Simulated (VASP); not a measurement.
# Si96C97 (a cell with a defect) in VASP: a series of runs

Runs on Si96C97 (a cell with a defect). Level: PBEsol. Tasks: single point.

Program: VASP 6.6.1. These are calculated values, not measurements. Logs are shortened: lines on timing, memory, paths and dates and some standing lists are left out, and cuts for length are marked.

## Step 1: The cell of the first run

The cell holds a defect, 193 atoms: a = 12.312 Å, b = 15.994 Å, c = 10.076 Å, α = 90.00°, β = 90.00°, γ = 90.00°.

## Step 2: Single point, PBEsol

File INCAR:

```
PREC = Accurate ; ENCUT = 520
EDIFF = 1E-6 ; ISMEAR = -1
SIGMA = 0.05 ; LREAL = Auto
LASPH = True ; NELM = 120
ALGO = Normal ; ISIF = 2
LWAVE = False ; LCHARG = True
GGA = PS ; LELF = True
LVHAR = True ; NBANDS = 488
ISYM = -1 ; GGA_COMPAT = False
KPAR = 1
```

File KPOINTS:

```
explicit points
1
Reciprocal
  0.25000000   0.25000000   0.25000000 1
```

File POSCAR:

```
Si96C97
1.0
   12.3122720000      0.0000000000      0.0000000000
    0.0000000000     15.9941100000      0.0000000000
    0.0000000000      0.0000000000     10.0759470000
Si C
96 97
Direct
    0.0000210000      0.0006410000      0.4998160000
    0.2498380000      0.0001230000      0.4998100000
    0.1259090000      0.1671640000      0.4995230000
    0.0008690000      0.3330030000      0.4996480000
    0.5002540000      0.9995000000      0.4997950000
    0.3757060000      0.1653680000      0.4986470000
[... 185 lines left out ...]
    0.7496790000      0.8888540000      0.9380040000
    0.4373180000      0.4350350000      0.4908330000
```

Potentials or basis: VASP PAW PBE potentials, release 64 (Si, C).

Run with:

```bash
$ cat potpaw_PBE.64/Si/POTCAR potpaw_PBE.64/C/POTCAR > POTCAR
$ mpirun -np 4 vasp_std > vasp.out
```

OUTCAR:

```text
PREC = Accurate
   ENCUT = 520
   EDIFF = 1E-6
   ISMEAR = -1
   LREAL = Auto
   LASPH = True
   NELM = 120
   ISIF = 2
   GGA = PS
   ISYM = -1

 ion  position               nearest neighbor table
   1  0.000  0.001  0.500- 159 1.88 145 1.88 168 1.88 121 1.89  15 3.05  16 3.06  10 3.07   2 3.08
                            25 3.08  39 3.08  61 3.08   3 3.08  48 3.08  49 3.08  60 3.08  24 3.08
   2  0.250  0.000  0.500- 146 1.88 159 1.88 164 1.88 122 1.89   6 3.06  15 3.07  20 3.07   1 3.08
                             3 3.08  39 3.08  44 3.08  51 3.08  49 3.08  66 3.08   5 3.08  26 3.08
   3  0.126  0.167  0.500- 147 1.88 146 1.88 145 1.88 123 1.89   4 3.07  27 3.07   6 3.08   2 3.08
                            16 3.08  26 3.08   1 3.08  52 3.08  25 3.08  49 3.08  50 3.08   7 3.10
   4  0.001  0.333  0.500- 160 1.88 147 1.88 148 1.89 124 1.89   8 3.05   3 3.07  27 3.07  50 3.08
                            16 3.08  40 3.08  67 3.08  28 3.08  17 3.09  53 3.09  21 3.09   7 3.11
   5  0.500  0.999  0.500- 149 1.87 164 1.88 167 1.88 125 1.89  11 3.05   6 3.06  23 3.07  20 3.07
                            47 3.08  44 3.08  70 3.08   2 3.08  51 3.08  55 3.09  29 3.09  10 3.09
   6  0.376  0.165  0.499- 150 1.87 146 1.88 149 1.88 126 1.89  12 3.03   2 3.06   5 3.06  26 3.07
                            29 3.07   3 3.08  51 3.08  30 3.09  52 3.09   7 3.10  11 3.10  56 3.10
   7  0.253  0.334  0.499- 127 1.88 151 1.90 150 1.90 147 1.90  57 3.05  12 3.07  31 3.07  30 3.08
                            52 3.09  27 3.09   6 3.10  13 3.10  53 3.10   3 3.10   4 3.11   8 3.14
   8  0.118  0.501  0.501- 151 1.85 148 1.86 152 1.89 128 1.89  13 2.80  21 2.99   9 3.05  54 3.05
                             4 3.05  28 3.06  53 3.08  32 3.08  31 3.13  14 3.14   7 3.14
   9  0.998  0.668  0.500- 153 1.88 152 1.88 165 1.88 129 1.89   8 3.05  14 3.05  24 3.06  22 3.06
                            71 3.07  21 3.08  33 3.08  45 3.08  15 3.09  59 3.09  32 3.09  54 3.09
  10  0.751  0.999  0.500- 154 1.87 168 1.88 167 1.88 130 1.89  11 3.03  24 3.05   1 3.07  23 3.07
                            48 3.07  72 3.07  61 3.08  47 3.08  16 3.09   5 3.09  34 3.09  55 3.09
  11  0.628  0.163  0.500- 155 1.84 154 1.87 149 1.88 131 1.89  10 3.03  12 3.05   5 3.05  16 3.06
                            34 3.06  55 3.06  62 3.08  29 3.08  17 3.09  35 3.10   6 3.10  56 3.10
  12  0.502  0.328  0.502- 150 1.89 132 1.90 156 1.90 193 1.90 155 1.90   6 3.03  56 3.03  11 3.05
                            17 3.05  35 3.06   7 3.07  63 3.07  57 3.07  30 3.10
  13  0.345  0.514  0.516- 193 1.72 157 1.84 133 1.88 151 1.88  14 2.79   8 2.80  58 2.82  57 3.09
                             7 3.10  19 3.10  64 3.10  37 3.11  31 3.13
  14  0.246  0.671  0.501- 158 1.86 157 1.87 152 1.89 134 1.89  13 2.79  15 3.02   9 3.05  20 3.05
                            59 3.05  38 3.06  65 3.08  32 3.09  19 3.12  37 3.12   8 3.14
  15  0.123  0.835  0.500- 158 1.87 159 1.87 153 1.88 135 1.89  14 3.02   1 3.05  24 3.06   2 3.07
                            60 3.07  39 3.08  66 3.08  33 3.08   9 3.09  38 3.09  59 3.09  20 3.09
  16  0.876  0.166  0.500- 145 1.88 160 1.88 154 1.88 136 1.89  11 3.06   1 3.06  17 3.06  25 3.08
                            61 3.08   3 3.08   4 3.08  34 3.08  40 3.08  62 3.08  50 3.09  10 3.09
  17  0.750  0.332  0.499- 155 1.88 160 1.88 137 1.89 161 1.90  12 3.05  35 3.06  16 3.06  40 3.07
                            62 3.08  18 3.08  63 3.08   4 3.09  11 3.09  67 3.10  41 3.10  21 3.10
[... 423 lines left out ...]
  Fermi-wavevector in a.u.,A,eV,Ry     =   1.195141  2.258489 19.434051  1.428362
  Thomas-Fermi vector in A             =   2.331114
   LORBIT       =      0    0 simple, 1 ext, 2 COOP (PROOUT), +10 PAW based schemes
   GGA     = PS    functional components
   LHFCALC =     F    Hartree Fock is set to
   AEXX    =    0.0000 exact exchange contribution
   IVDW    =     0    specifies the selected vdW correction
   LEPSILON=     F    determine dielectric tensor
   LRPA    =     F    only Hartree local field effects (RPA)
 non-spin polarized calculation
  energy-cutoff  :      520.00
  volume of cell :     1984.19
 maximum number of plane-waves:     53408
 NGX is ok and might be reduce to    96

 number of electron     772.0000010 magnetization

 Free energy of the ion-electron system (eV)
  ---------------------------------------------------
  ext. energy  EPLUGINS =         0.00000000
  ---------------------------------------------------
  free energy    TOTEN  =     -1531.26117205 eV

  energy without entropy =    -1531.26007152  energy(sigma->0) =    -1531.26062178

 E-fermi :   9.5464     XC(G=0): -11.5246

 val. band max:        9.1803266086   @ k =   0.2500   0.2500   0.2500
 cond. band min:       9.9123910261   @ k =   0.2500   0.2500   0.2500
 fundamental gap:      0.7320644175
 Fermi energy:         9.5463587287

 k-point     1 :       0.2500    0.2500    0.2500
  band No.  band energies     occupation
      1      -7.6428      2.00000
      2      -7.1390      2.00000
      3      -6.9204      2.00000
      4      -6.7572      2.00000
      5      -6.5984      2.00000
      6      -6.5308      2.00000
[... 390 lines left out ...]
    397      11.3232      0.00000
    398      11.3450      0.00000
 [bands above 398 left out]

------------------------ aborting loop because EDIFF is reached ----------------------------------------

  FORCE on cell =-STRESS in cart. coord.  units (eV):
  Direction    XX          YY          ZZ          XY          YZ          ZX
  --------------------------------------------------------------------------------------
  -------------------------------------------------------------------------------------
  Total       21.1262212     22.6559729     13.1974755     -6.8082633      1.8471841     -4.3868969
  in kB       17.0587911     18.2940198     10.6565664     -5.4974688      1.4915458     -3.5422879
  external PRESSURE =      15.3364591 kB  Pullay stress =       0.0000000 kB

 VOLUME and BASIS-vectors are now :
 -----------------------------------------------------------------------------
  energy-cutoff  :      520.00
  volume of cell :     1984.19
      direct lattice vectors                 reciprocal lattice vectors
    12.312272000  0.000000000  0.000000000     0.081219778  0.000000000  0.000000000
     0.000000000 15.994110000  0.000000000     0.000000000  0.062523016  0.000000000
     0.000000000  0.000000000 10.075947000     0.000000000  0.000000000  0.099246254

 POSITION                                       TOTAL-FORCE (eV/Angst)
 -----------------------------------------------------------------------------------
      0.00026      0.01025      5.03612        -0.000680      0.001587      0.000987
      3.07607      0.00197      5.03606         0.001191     -0.001473      0.000990
      1.55023      2.67364      5.03317         0.000097     -0.000231      0.000618
      0.01070      5.32609      5.03443         0.000709      0.000176     -0.000691
      6.15926     15.98611      5.03591         0.000037     -0.001358      0.000987
      4.62579      2.64491      5.02434        -0.000680     -0.001996      0.000738
[... 185 lines left out ...]
      9.23025     14.21643      9.45128         0.002084     -0.001413      0.001731
      5.38438      6.95800      4.94561        -0.076167      0.000238      0.034241
 -----------------------------------------------------------------------------------
    total drift:                                0.025960      0.073654     -0.026173

  FREE ENERGIE OF THE ION-ELECTRON SYSTEM (eV)
  ---------------------------------------------------
  free  energy   TOTEN  =     -1531.2611720503 eV

  energy  without entropy=    -1531.2600715161  energy(sigma->0) =    -1531.26062178
```

OSZICAR:

```text
N       E                     dE             d eps       ncg     rms          rms(c)
DAV:   1     0.249266029693E+04    0.24927E+04   -0.35664E+05   976   0.144E+03
DAV:   2    -0.141016964159E+04   -0.39028E+04   -0.37161E+04  1200   0.252E+02
DAV:   3    -0.169765147375E+04   -0.28748E+03   -0.28430E+03  1152   0.655E+01
DAV:   4    -0.170518162873E+04   -0.75302E+01   -0.74935E+01  1144   0.114E+01
DAV:   5    -0.170543383398E+04   -0.25221E+00   -0.25178E+00  1160   0.194E+00    0.862E+01
DAV:   6    -0.153872985560E+04    0.16670E+03   -0.55900E+02  1088   0.237E+01    0.389E+01
DAV:   7    -0.153253671969E+04    0.61931E+01   -0.48122E+01  1216   0.733E+00    0.160E+01
DAV:   8    -0.153139003260E+04    0.11467E+01   -0.38555E+00  1120   0.224E+00    0.434E+00
DAV:   9    -0.153125674193E+04    0.13329E+00   -0.46755E-01  1128   0.836E-01    0.712E-01
DAV:  10    -0.153125980070E+04   -0.30588E-02   -0.26656E-02  1168   0.236E-01    0.422E-01
DAV:  11    -0.153126133620E+04   -0.15355E-02   -0.57187E-03  1088   0.107E-01    0.117E-01
DAV:  12    -0.153126114049E+04    0.19571E-03   -0.84382E-04  1216   0.455E-02    0.671E-02
DAV:  13    -0.153126116647E+04   -0.25976E-04   -0.36987E-04  1096   0.253E-02    0.179E-02
DAV:  14    -0.153126116847E+04   -0.20011E-05   -0.19869E-05  1120   0.627E-03    0.914E-03
DAV:  15    -0.153126117231E+04   -0.38391E-05   -0.81497E-06  1096   0.369E-03    0.445E-03
DAV:  16    -0.153126117205E+04    0.25835E-06   -0.88355E-07   632   0.150E-03
   1 F= -.15312612E+04 E0= -.15312606E+04  d E =-.110053E-02
```

It took 9.6 min on 4 MPI ranks of Intel Xeon Platinum 8259CL at 2.50GHz (Skylake/Cascade Lake), shared host; peak memory 0.73 GiB.

What came out:

| Quantity | Value |
| --- | --- |
| Free energy | -1531.2612 eV |
| Pressure | 1.5 GPa |
| Largest force | 0.092 eV/Å |
| Band gap on the k mesh | 0.73 eV |

Stress tensor (GPa, compression positive):
```
 1.71 -0.55 -0.35
-0.55  1.83  0.15
-0.35  0.15  1.07
```

Levels at points of the mesh, in eV from the valence-band top:
```
           k point  band 383  band 384  band 385  band 386  band 387  band 388  band 389  band 390
(0.25, 0.25, 0.25)     -1.36     -1.28     -1.12      0.00      0.73      1.36      1.49      1.57
```

Caveat: the PAW data sets were made with another functional, which shifts forces and pressure a little.

(Part 1 of 2 ends here.)
